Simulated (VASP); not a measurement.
# YAl2 (Fd-3m) in VASP: single point with LDA

Aim: the single point of YAl2 with LDA.

All numbers are computed with VASP 6.6.1; they aren't measurements. Logs are shortened: lines on timing, memory, paths and dates and some standing lists are left out, and cuts for length are marked.

### Step 1. The cell of the first run

The structure is cubic, space group Fd-3m (No. 227). The conventional cell has a = 7.849 Å, b = 7.849 Å, c = 7.849 Å, α = 90.00°, β = 90.00°, γ = 90.00°. Y (site symmetry -43m) has 12 Al at 3.25 Å and 4 Y at 3.40 Å within 4.3 Å. Al (site symmetry -3m) has 6 Al at 2.77 Å and 6 Y at 3.25 Å within 3.7 Å.

### Step 2. Single point, LDA

Input file INCAR:

```
SYSTEM = YAl2
PREC = Accurate
ENCUT = 500
EDIFF = 1E-6
ISMEAR = -1
SIGMA = 0.1
LREAL = .False.
LASPH = .True.
NELM = 120
ALGO = Normal
ISIF = 2
LWAVE = .False.
LCHARG = .False.
GGA = CA
NBANDS = 26
GGA_COMPAT = .False.
```

Input file KPOINTS:

```
Automatic mesh
0
Gamma
  5 5 5
  0 0 0
```

Input file POSCAR:

```
YAl2
1.0
    0.0000000000      3.9244370000      3.9244370000
    3.9244370000      0.0000000000      3.9244370000
    3.9244370000      3.9244370000      0.0000000000
Y Al
2 4
Direct
    0.7500000000      0.7500000000      0.7500000000
    0.5000000000      0.5000000000      0.5000000000
    0.1250000000      0.6250000000      0.1250000000
    0.1250000000      0.1250000000      0.6250000000
    0.6250000000      0.1250000000      0.1250000000
    0.1250000000      0.1250000000      0.1250000000
```

Potentials or basis: VASP PAW LDA potentials, release 64 (Y_sv, Al).

On the command line:

```bash
cat potpaw_LDA.64/Y_sv/POTCAR potpaw_LDA.64/Al/POTCAR > POTCAR
mpirun -np 1 vasp_std > vasp.out
```

OUTCAR:

```text
SYSTEM = YAl2
   PREC = Accurate
   ENCUT = 500
   EDIFF = 1E-6
   ISMEAR = -1
   LREAL = .False.
   LASPH = .True.
   NELM = 120
   ISIF = 2
   GGA = CA

 ion  position               nearest neighbor table
   1  0.750  0.750  0.750-   3 3.25   4 3.25   5 3.25   6 3.25   6 3.25   6 3.25   4 3.25   5 3.25
                             5 3.25   3 3.25   4 3.25   3 3.25   2 3.40   2 3.40   2 3.40   2 3.40
   2  0.500  0.500  0.500-   3 3.25   4 3.25   5 3.25   6 3.25   6 3.25   6 3.25   3 3.25   5 3.25
                             3 3.25   4 3.25   5 3.25   4 3.25   1 3.40   1 3.40   1 3.40   1 3.40
   3  0.125  0.625  0.125-   6 2.77   4 2.77   4 2.77   5 2.77   6 2.77   5 2.77   1 3.25   2 3.25
                             2 3.25   1 3.25   2 3.25   1 3.25
   4  0.125  0.125  0.625-   6 2.77   3 2.77   5 2.77   6 2.77   3 2.77   5 2.77   1 3.25   2 3.25
                             2 3.25   1 3.25   2 3.25   1 3.25
   5  0.625  0.125  0.125-   6 2.77   4 2.77   3 2.77   3 2.77   4 2.77   6 2.77   1 3.25   2 3.25
                             1 3.25   2 3.25   1 3.25   2 3.25
   6  0.125  0.125  0.125-   3 2.77   4 2.77   5 2.77   4 2.77   3 2.77   5 2.77   2 3.25   1 3.25
                             2 3.25   1 3.25   2 3.25   1 3.25

  LATTYP: Found a face centered cubic cell.
 ALAT       =     7.8488740000

  Lattice vectors:

 A1 = (   0.0000000000,   3.9244370000,   3.9244370000)
 A2 = (   3.9244370000,   0.0000000000,   3.9244370000)
 A3 = (   3.9244370000,   3.9244370000,   0.0000000000)

Analysis of symmetry for initial positions (statically):
=====================================================================
 Subroutine PRICEL returns:
 Original cell was already a primitive cell.

 Routine SETGRP: Setting up the symmetry group for a
 face centered cubic supercell.

 Subroutine GETGRP returns: Found 48 space group operations
 (whereof 24 operations were pure point group operations)
 out of a pool of 48 trial point group operations.

The static configuration has the point symmetry T_d .
 The point group associated with its full space group is O_h .

Analysis of symmetry for dynamics (positions and initial velocities):
=====================================================================
 Subroutine PRICEL returns:
 Original cell was already a primitive cell.

 Routine SETGRP: Setting up the symmetry group for a
 face centered cubic supercell.

 Subroutine GETGRP returns: Found 48 space group operations
 (whereof 24 operations were pure point group operations)
 out of a pool of 48 trial point group operations.

The dynamic configuration has the point symmetry T_d .
 The point group associated with its full space group is O_h .

 Subroutine INISYM returns: Found 48 space group operations
 (whereof 24 operations are pure point group operations),
 and found     1 'primitive' translations

----------------------------------------------------------------------------------------

                                     Primitive cell

  volume of cell :     120.8821

  direct lattice vectors                    reciprocal lattice vectors
     0.000000000  3.924437000  3.924437000    -0.127406810  0.127406810  0.127406810
     3.924437000  0.000000000  3.924437000     0.127406810 -0.127406810  0.127406810
     3.924437000  3.924437000  0.000000000     0.127406810  0.127406810 -0.127406810

  length of vectors
     5.549992030  5.549992030  5.549992030     0.220675068  0.220675068  0.220675068

  position of ions in fractional coordinates (direct lattice)
     0.750000000  0.750000000  0.750000000
     0.500000000  0.500000000  0.500000000
     0.125000000  0.625000000  0.125000000
     0.125000000  0.125000000  0.625000000
     0.625000000  0.125000000  0.125000000
     0.125000000  0.125000000  0.125000000

  ion indices of the primitive-cell ions
   primitive index   ion index
                 1           1
                 2           2
                 3           3
                 4           4
                 5           5
                 6           6

----------------------------------------------------------------------------------------

 KPOINTS: Automatic mesh

Automatic generation of k-mesh.
 Grid dimensions read from file:
 generate k-points for:    5    5    5

 Generating k-lattice:

  Cartesian coordinates                     Fractional coordinates (reciprocal lattice)
    -0.025481362  0.025481362  0.025481362     0.200000000  0.000000000  0.000000000
     0.025481362 -0.025481362  0.025481362     0.000000000  0.200000000  0.000000000
     0.025481362  0.025481362 -0.025481362     0.000000000  0.000000000  0.200000000

  Length of vectors
     0.044135014  0.044135014  0.044135014

  Shift w.r.t. Gamma in fractional coordinates (k-lattice)
     0.000000000  0.000000000  0.000000000

 Subroutine IBZKPT returns following result:
 ===========================================

 Found     10 irreducible k-points:

 Following reciprocal coordinates:
            Coordinates               Weight
  0.000000  0.000000  0.000000      1.000000
  0.200000  0.000000  0.000000      8.000000
  0.400000  0.000000  0.000000      8.000000
  0.200000  0.200000  0.000000      6.000000
  0.400000  0.200000  0.000000     24.000000
 -0.400000  0.200000  0.000000     24.000000
 -0.200000  0.200000  0.000000     12.000000
  0.400000  0.400000  0.000000      6.000000
 -0.400000  0.400000  0.000000     12.000000
 -0.400000  0.400000  0.200000     24.000000
   k-points           NKPTS =     10   k-points in BZ     NKDIM =     10   number of bands    NBANDS=     26
   number of dos      NEDOS =    301   number of ions     NIONS =      6
   total plane-waves  NPLWV =  64000
   dimension x,y,z NGX =    40 NGY =   40 NGZ =   40
   dimension x,y,z NGXF=    80 NGYF=   80 NGZF=   80
   ions per type =               2   4
   NGX,Y,Z   is equivalent  to a cutoff of  11.98, 11.98, 11.98 a.u.
   NGXF,Y,Z  is equivalent  to a cutoff of  23.96, 23.96, 23.96 a.u.
 SYSTEM =  YAl2
   PREC   = accura    normal or accurate (medium, high low for compatibility)
   ISTART =      0    job   : 0-new  1-cont  2-samecut
   ICHARG =      2    charge: 1-file 2-atom 10-const
   ISPIN  =      1    spin polarized calculation?
   LNONCOLLINEAR =      F non collinear calculations
   LSORBIT =      F    spin-orbit coupling
   LASPH  =      T    aspherical Exc in radial PAW
   ENCUT  =  500.0 eV  36.75 Ry    6.06 a.u.  10.12 10.12 10.12*2*pi/ulx,y,z
   NELM   =    120;   NELMIN=  2; NELMDL= -5     # of ELM steps
   EDIFF  = 0.1E-05   stopping-criterion for ELM
   LREAL  =      F    real-space projection
   EDIFFG = 0.1E-04   stopping-criterion for IOM
   NSW    =      0    number of steps for IOM
   IBRION =     -1    ionic relax: 0-MD 1-quasi-New 2-CG
   NFREE  =      0    steps in history (QN), initial steepest desc. (CG)
   ISIF   =      2    stress and relaxation
   ISYM   =      2    0-nonsym 1-usesym 2-fastsym
   POTIM  = 0.5000    time-step for ionic-motion
   TEBEG  =    0.0;   TEEND  =   0.0 temperature during run
   PSTRESS=    0.0 pullay stress
   NELECT =      34.0000    total number of electrons
   NUPDOWN=      -1.0000    fix difference up-down
   EMIN   =  10.00;   EMAX   =-10.00  energy-range for DOS
   EFERMI =   0.00;   METHOD = LEGACY
   ISMEAR =    -1;   SIGMA  =   0.10  broadening in eV -4-tet -1-fermi 0-gaus
   EFERMI_NEDOS =   21; number of points for ismear=-14 and -15
   IALGO  =     38    algorithm
   IMIX   =      4    mixing-type and parameters
     AMIX     =   0.40;   BMIX     =  1.00
     AMIX_MAG =   1.60;   BMIX_MAG =  1.00
  volume/ion in A,a.u.               =      20.15       135.96
  Fermi-wavevector in a.u.,A,eV,Ry     =   1.072623  2.026964 15.653777  1.150520
  Thomas-Fermi vector in A             =   2.208399
   LORBIT       =      0    0 simple, 1 ext, 2 COOP (PROOUT), +10 PAW based schemes
   GGA     = CA    functional components
   LHFCALC =     F    Hartree Fock is set to
   AEXX    =    0.0000 exact exchange contribution
   IVDW    =     0    specifies the selected vdW correction
   LEPSILON=     F    determine dielectric tensor
   LRPA    =     F    only Hartree local field effects (RPA)
 non-spin polarized calculation
  energy-cutoff  :      500.00
  volume of cell :      120.88
 maximum number of plane-waves:      3119
   NGX = 21   NGY = 21   NGZ = 21

 number of electron      33.9999999 magnetization

 Free energy of the ion-electron system (eV)
  ---------------------------------------------------
  ext. energy  EPLUGINS =         0.00000000
  ---------------------------------------------------
  free energy    TOTEN  =       -34.02073484 eV

  energy without entropy =      -33.89996140  energy(sigma->0) =      -33.96034812

 E-fermi :   5.7547     XC(G=0): -10.3677

 val. band max:        5.7527285106   @ k =  -0.4000   0.4000   0.0000
 cond. band min:       5.7662951386   @ k =   0.4000   0.4000   0.0000
 fundamental gap:      0.0135666280
 Fermi energy:         5.7547062962

 k-point     1 :       0.0000    0.0000    0.0000
  band No.  band energies     occupation
      1     -36.2984      2.00000
      2     -36.2101      2.00000
      3     -16.5694      2.00000
      4     -16.5694      2.00000
      5     -16.5694      2.00000
      6     -16.3132      2.00000
[... 18 lines left out ...]
     25      10.1105      0.00000
     26      10.1105      0.00000

 k-point     2 :       0.2000    0.0000    0.0000
  band No.  band energies     occupation
      1     -36.2923      2.00000
      2     -36.2163      2.00000
      3     -16.5818      2.00000
      4     -16.5818      2.00000
      5     -16.5726      2.00000
      6     -16.3150      2.00000
[... 18 lines left out ...]
     25       9.8243      0.00000
     26       9.8380      0.00000

 k-point     3 :       0.4000    0.0000    0.0000
  band No.  band energies     occupation
      1     -36.2793      2.00000
      2     -36.2293      2.00000
      3     -16.5999      2.00000
      4     -16.5999      2.00000
      5     -16.5801      2.00000
      6     -16.3153      2.00000
[... 18 lines left out ...]
     25       9.8327      0.00000
     26       9.8332      0.00000

 k-point     4 :       0.2000    0.2000    0.0000
  band No.  band energies     occupation
      1     -36.2900      2.00000
      2     -36.2186      2.00000
      3     -16.5962      2.00000
      4     -16.5962      2.00000
      5     -16.5467      2.00000
      6     -16.3416      2.00000
[... 18 lines left out ...]
     25       9.4076      0.00000
     26       9.8067      0.00000

 k-point     5 :       0.4000    0.2000    0.0000
  band No.  band energies     occupation
      1     -36.2780      2.00000
      2     -36.2306      2.00000
      3     -16.6218      2.00000
      4     -16.6136      2.00000
      5     -16.5298      2.00000
      6     -16.3618      2.00000
[... 18 lines left out ...]
     25       9.4834      0.00000
     26      10.2117      0.00000

 k-point     6 :      -0.4000    0.2000    0.0000
  band No.  band energies     occupation
      1     -36.2713      2.00000
      2     -36.2373      2.00000
      3     -16.6365      2.00000
      4     -16.6115      2.00000
      5     -16.5295      2.00000
      6     -16.3619      2.00000
[... 18 lines left out ...]
     25       9.5531      0.00000
     26       9.6343      0.00000

 k-point     7 :      -0.2000    0.2000    0.0000
  band No.  band energies     occupation
      1     -36.2832      2.00000
      2     -36.2254      2.00000
      3     -16.6183      2.00000
      4     -16.5924      2.00000
      5     -16.5508      2.00000
      6     -16.3387      2.00000
[... 18 lines left out ...]
     25       9.6079      0.00000
     26       9.6667      0.00000

 k-point     8 :       0.4000    0.4000    0.0000
  band No.  band energies     occupation
      1     -36.2679      2.00000
      2     -36.2406      2.00000
      3     -16.6320      2.00000
      4     -16.6320      2.00000
      5     -16.4871      2.00000
      6     -16.4100      2.00000
[... 18 lines left out ...]
     25       9.6464      0.00000
     26       9.9920      0.00000

 k-point     9 :      -0.4000    0.4000    0.0000
  band No.  band energies     occupation
      1     -36.2585      2.00000
      2     -36.2501      2.00000
      3     -16.6445      2.00000
      4     -16.6309      2.00000
      5     -16.4706      2.00000
      6     -16.4241      2.00000
[... 18 lines left out ...]
     25       9.8245      0.00000
     26      10.3835      0.00000

 k-point    10 :      -0.4000    0.4000    0.2000
  band No.  band energies     occupation
      1     -36.2653      2.00000
      2     -36.2432      2.00000
      3     -16.6415      2.00000
      4     -16.6277      2.00000
      5     -16.4891      2.00000
      6     -16.4029      2.00000
[... 18 lines left out ...]
     25       9.8558      0.00000
     26      10.2162      0.00000

------------------------ aborting loop because EDIFF is reached ----------------------------------------

  FORCE on cell =-STRESS in cart. coord.  units (eV):
  Direction    XX          YY          ZZ          XY          YZ          ZX
  --------------------------------------------------------------------------------------
  -------------------------------------------------------------------------------------
  Total       -2.6560645     -2.6560645     -2.6560645      0.0000000     -0.0000000      0.0000000
  in kB      -35.2036032    -35.2036032    -35.2036032      0.0000000     -0.0000000      0.0000000
  external PRESSURE =     -35.2036032 kB  Pullay stress =       0.0000000 kB

 VOLUME and BASIS-vectors are now :
 -----------------------------------------------------------------------------
  energy-cutoff  :      500.00
  volume of cell :      120.88
      direct lattice vectors                 reciprocal lattice vectors
     0.000000000  3.924437000  3.924437000    -0.127406810  0.127406810  0.127406810
     3.924437000  0.000000000  3.924437000     0.127406810 -0.127406810  0.127406810
     3.924437000  3.924437000  0.000000000     0.127406810  0.127406810 -0.127406810

 POSITION                                       TOTAL-FORCE (eV/Angst)
 -----------------------------------------------------------------------------------
      5.88666      5.88666      5.88666        -0.000000      0.000000     -0.000000
      3.92444      3.92444      3.92444         0.000000      0.000000      0.000000
      2.94333      0.98111      2.94333         0.000000     -0.000000      0.000000
      2.94333      2.94333      0.98111         0.000000     -0.000000     -0.000000
      0.98111      2.94333      2.94333         0.000000     -0.000000      0.000000
      0.98111      0.98111      0.98111         0.000000     -0.000000      0.000000
 -----------------------------------------------------------------------------------
    total drift:                               -0.000000     -0.000000      0.000000

  FREE ENERGIE OF THE ION-ELECTRON SYSTEM (eV)
  ---------------------------------------------------
  free  energy   TOTEN  =       -34.0207348392 eV

  energy  without entropy=      -33.8999614016  energy(sigma->0) =      -33.96034812
```

It took 28 s on 1 thread of Intel Xeon 8481C, shared host; peak memory 0.21 GiB.

What came out:

```yaml
Free_energy: -34.0207 eV
Pressure: -3.5 GPa
Band_gap_on_the_k_mesh: zero (bands 17 and 18 overlap by 2.26 eV)
```

Caveat: the cell stands under tension.
